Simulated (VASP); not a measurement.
# V (Im-3m) in VASP: notebook

The runs below take V through single point, with PBE.

Program: VASP 6.6.1. These are calculated values, not measurements. Logs are shortened: lines on timing, memory, paths and dates and some standing lists are left out, and cuts for length are marked.

## 1. The cell of the first run

Symmetry: Im-3m, No. 229, cubic system. The conventional cell has a = 3.027 Å, b = 3.027 Å, c = 3.027 Å, α = 90.00°, β = 90.00°, γ = 90.00°. V (site symmetry m-3m) has 14 V at 2.62 to 3.03 Å within 3.5 Å.

## 2. Single point, PBE, collinear spin, zero start

Contents of INCAR:

```
PREC = Accurate ; ENCUT = 500
EDIFF = 1E-6 ; ISMEAR = 0
SIGMA = 0.1 ; LREAL = F
LASPH = T ; NELM = 200
ALGO = Normal ; ISIF = 2
LWAVE = F ; LCHARG = F
ISPIN = 2 ; MAGMOM = 0 0
LORBIT = 11 ; LMAXMIX = 4
GGA = PE ; NBANDS = 24
GGA_COMPAT = F
```

Contents of KPOINTS:

```
regular mesh
0
Gamma
  8 8 8
```

Contents of POSCAR:

```
V
1.0
    3.0265800000      0.0000000000      0.0000000000
    0.0000000000      3.0265800000      0.0000000000
    0.0000000000      0.0000000000      3.0265800000
V
2
Direct
    0.0000000000      0.0000000000      0.0000000000
    0.5000000000      0.5000000000      0.5000000000
```

Potentials or basis: VASP PAW PBE potentials, release 64 (V_sv).

On the command line:

```bash
$ cat potpaw_PBE.64/V_sv/POTCAR > POTCAR
$ mpirun -np 1 vasp_std > vasp.out
```

OUTCAR:

```text
PREC = Accurate
   ENCUT = 500
   EDIFF = 1E-6
   ISMEAR = 0
   LREAL = F
   LASPH = T
   NELM = 200
   ISIF = 2
   ISPIN = 2
   LORBIT = 11
   GGA = PE

 ion  position               nearest neighbor table
   1  0.000  0.000  0.000-   2 2.62   2 2.62   2 2.62   2 2.62   2 2.62   2 2.62   2 2.62   2 2.62

   2  0.500  0.500  0.500-   1 2.62   1 2.62   1 2.62   1 2.62   1 2.62   1 2.62   1 2.62   1 2.62

  LATTYP: Found a simple cubic cell.
 ALAT       =     3.0265800000

  Lattice vectors:

 A1 = (   3.0265800000,   0.0000000000,   0.0000000000)
 A2 = (   0.0000000000,   3.0265800000,   0.0000000000)
 A3 = (   0.0000000000,   0.0000000000,   3.0265800000)

Analysis of symmetry for initial positions (statically):
=====================================================================
 Subroutine PRICEL returns following result:

  LATTYP: Found a body centered cubic cell.
 ALAT       =     3.0265800000
[... 12 lines left out ...]
 Subroutine GETGRP returns: Found 48 space group operations
 (whereof 48 operations were pure point group operations)
 out of a pool of 48 trial point group operations.

The static configuration has the point symmetry O_h .

Analysis of symmetry for dynamics (positions and initial velocities):
=====================================================================
 Subroutine PRICEL returns following result:

  LATTYP: Found a body centered cubic cell.
 ALAT       =     3.0265800000
[... 12 lines left out ...]
 Subroutine GETGRP returns: Found 48 space group operations
 (whereof 48 operations were pure point group operations)
 out of a pool of 48 trial point group operations.

The dynamic configuration has the point symmetry O_h .

Analysis of structural, dynamic, and magnetic symmetry:
=====================================================================
 Subroutine PRICEL returns following result:

  LATTYP: Found a body centered cubic cell.
 ALAT       =     3.0265800000
[... 12 lines left out ...]
 Subroutine GETGRP returns: Found 48 space group operations
 (whereof 48 operations were pure point group operations)
 out of a pool of 48 trial point group operations.

The overall configuration has the point symmetry O_h .

 Subroutine INISYM returns: Found 48 space group operations
 (whereof 48 operations are pure point group operations),
 and found     2 'primitive' translations

----------------------------------------------------------------------------------------
[... 112 lines left out ...]
  volume/ion in A,a.u.               =      13.86        93.55
  Fermi-wavevector in a.u.,A,eV,Ry     =   1.602435  3.028163 34.937017  2.567798
  Thomas-Fermi vector in A             =   2.699256
   LORBIT       =     11    0 simple, 1 ext, 2 COOP (PROOUT), +10 PAW based schemes
   GGA     = PE    functional components
   LHFCALC =     F    Hartree Fock is set to
   AEXX    =    0.0000 exact exchange contribution
   IVDW    =     0    specifies the selected vdW correction
   LEPSILON=     F    determine dielectric tensor
   LRPA    =     F    only Hartree local field effects (RPA)
 spin polarized calculation
 Gauss-broadening in eV      SIGMA  =   0.10
  energy-cutoff  :      500.00
  volume of cell :       27.72
 maximum number of plane-waves:       739
 NGX is ok and might be reduce to    24

 number of electron      25.9999991 magnetization       0.0000000

 number of electron      25.9999991 magnetization      -0.0000429

 Free energy of the ion-electron system (eV)
  ---------------------------------------------------
  ext. energy  EPLUGINS =         0.00000000
  ---------------------------------------------------
  free energy    TOTEN  =       -17.97710557 eV

  energy without entropy =      -17.95374260  energy(sigma->0) =      -17.96542409

 E-fermi :   9.3577     XC(G=0): -12.7498

 val. band max:        9.3539322975   @ k =   0.2500   0.1250   0.0000
 cond. band min:       9.3618692083   @ k =   0.3750   0.3750   0.0000
 fundamental gap:      0.0079369107
 Fermi energy:         9.3577113486

 spin component 1

 k-point     1 :       0.0000    0.0000    0.0000
  band No.  band energies     occupation
      1     -54.4015      1.00000
      2     -54.1031      1.00000
      3     -28.3096      1.00000
      4     -28.3096      1.00000
      5     -28.3096      1.00000
      6     -27.7468      1.00000
[... 637 lines left out ...]
     23      24.3349      0.00000
     24      24.3349      0.00000

 [... further k-points ...]

 spin component 2

 k-point     1 :       0.0000    0.0000    0.0000
  band No.  band energies     occupation
      1     -54.4015      1.00000
      2     -54.1031      1.00000
      3     -28.3096      1.00000
      4     -28.3096      1.00000
      5     -28.3096      1.00000
      6     -27.7468      1.00000
[... 637 lines left out ...]
     23      24.3349      0.00000
     24      24.3349      0.00000

 [... further k-points ...]

------------------------ aborting loop because EDIFF is reached ----------------------------------------

  FORCE on cell =-STRESS in cart. coord.  units (eV):
  Direction    XX          YY          ZZ          XY          YZ          ZX
  --------------------------------------------------------------------------------------
  -------------------------------------------------------------------------------------
  Total       -0.8550706     -0.8550706     -0.8550706      0.0000000      0.0000000      0.0000000
  in kB      -49.4146937    -49.4146937    -49.4146937      0.0000000      0.0000000      0.0000000
  external PRESSURE =     -49.4146937 kB  Pullay stress =       0.0000000 kB

 VOLUME and BASIS-vectors are now :
 -----------------------------------------------------------------------------
  energy-cutoff  :      500.00
  volume of cell :       27.72
      direct lattice vectors                 reciprocal lattice vectors
     3.026580000  0.000000000  0.000000000     0.330405937  0.000000000  0.000000000
     0.000000000  3.026580000  0.000000000     0.000000000  0.330405937  0.000000000
     0.000000000  0.000000000  3.026580000     0.000000000  0.000000000  0.330405937

 POSITION                                       TOTAL-FORCE (eV/Angst)
 -----------------------------------------------------------------------------------
      0.00000      0.00000      0.00000         0.000000      0.000000      0.000000
      1.51329      1.51329      1.51329        -0.000000      0.000000     -0.000000
 -----------------------------------------------------------------------------------
    total drift:                                0.000000      0.000000     -0.000000

  FREE ENERGIE OF THE ION-ELECTRON SYSTEM (eV)
  ---------------------------------------------------
  free  energy   TOTEN  =       -17.9771055706 eV

  energy  without entropy=      -17.9537426021  energy(sigma->0) =      -17.96542409

 total charge

# of ion       s       p       d       tot
------------------------------------------
    1        2.333   6.213   3.057  11.603
    2        2.333   6.213   3.057  11.603
--------------------------------------------------
tot          4.665  12.426   6.114  23.205

 magnetization (x)

# of ion       s       p       d       tot
------------------------------------------
    1       -0.000  -0.000  -0.000  -0.000
    2       -0.000  -0.000  -0.000  -0.000
--------------------------------------------------
tot         -0.000  -0.000  -0.000  -0.000
```

It took 24 s on 1 thread of Intel Xeon (Emerald Rapids), shared host; peak memory 0.16 GiB.

Results:

```yaml
Free_energy: -17.9771 eV
Pressure: -4.9 GPa
Band_gap_on_the_k_mesh: zero (filled and empty bands overlap)
Net_moment: 0.00 μB per cell
Valence_electrons_inside_the_program's_atomic_spheres: V 11.60
```

Levels at points of the mesh, in eV from the Fermi level:
Spin up:
| k point | band 11 | band 12 | band 13 | band 14 | band 15 | band 16 |
| --- | --- | --- | --- | --- | --- | --- |
| (0.00, 0.00, 0.00) | -2.87 | 0.40 | 0.40 | 0.40 | 2.34 | 2.34 |
| (0.50, 0.00, 0.00) | -0.52 | -0.52 | 0.82 | 0.82 | 0.82 | 0.82 |
| (0.50, 0.50, 0.00) | -1.08 | -1.08 | 1.54 | 1.54 | 2.33 | 2.33 |
| (0.50, 0.50, 0.50) | -1.09 | -1.09 | -1.09 | -1.09 | 2.74 | 2.74 |
Spin down:
```csv
k point,band 10,band 11,band 12,band 13,band 14,band 15,band 16,band 17
"(0.00, 0.00, 0.00)",-2.87,-2.87,0.40,0.40,0.40,2.34,2.34,3.58
"(0.50, 0.00, 0.00)",-2.90,-0.52,-0.52,0.82,0.82,0.82,0.82,1.89
"(0.50, 0.50, 0.00)",-3.08,-1.08,-1.08,1.54,1.54,2.33,2.33,2.68
"(0.50, 0.50, 0.50)",-1.09,-1.09,-1.09,-1.09,-1.09,2.74,2.74,2.74
```

Caveat: the cell stands under tension; no moment was typed at the start, so none could form.

## 3. Single point, PBE

Contents of INCAR:

```
  ALGO = Normal
  EDIFF = 1E-6
  ENCUT = 500
  GGA = PE
  GGA_COMPAT = F
  ISIF = 2
  ISMEAR = 0
  LASPH = T
  LCHARG = T
  LELF = T
  LREAL = F
  LVHAR = T
  LWAVE = F
  NBANDS = 20
  NELM = 120
  PREC = Accurate
  SIGMA = 0.1
```

Contents of KPOINTS:

```
k-points
0
Gamma
  8 8 8
```

POSCAR is that of step 2.

Potentials or basis: VASP PAW PBE potentials, release 64 (V_sv).

On the command line:

```bash
$ cat potpaw_PBE.64/V_sv/POTCAR > POTCAR
$ mpirun -np 1 vasp_std > vasp.out
```

Run time: 12 s. Hardware: 1 thread of Intel Xeon 8481C, shared host; peak memory 0.14 GiB.

Results (log left out):

| Quantity | Value |
| --- | --- |
| Free energy | -17.9771 eV |
| Pressure | -5.0 GPa |
| Band gap on the k mesh | zero (bands 13 and 14 overlap by 2.63 eV) |

Levels at points of the mesh, in eV from the Fermi level:
```
           k point  band 10  band 11  band 12  band 13  band 14  band 15  band 16  band 17
(0.00, 0.00, 0.00)    -2.87    -2.87     0.40     0.40     0.40     2.34     2.34     3.58
(0.50, 0.00, 0.00)    -2.90    -0.52    -0.52     0.82     0.82     0.82     0.82     1.89
(0.50, 0.50, 0.00)    -3.08    -1.08    -1.08     1.54     1.54     2.33     2.33     2.68
(0.50, 0.50, 0.50)    -1.09    -1.09    -1.09    -1.09    -1.09     2.74     2.74     2.74
```

Caveat: the cell stands under tension.
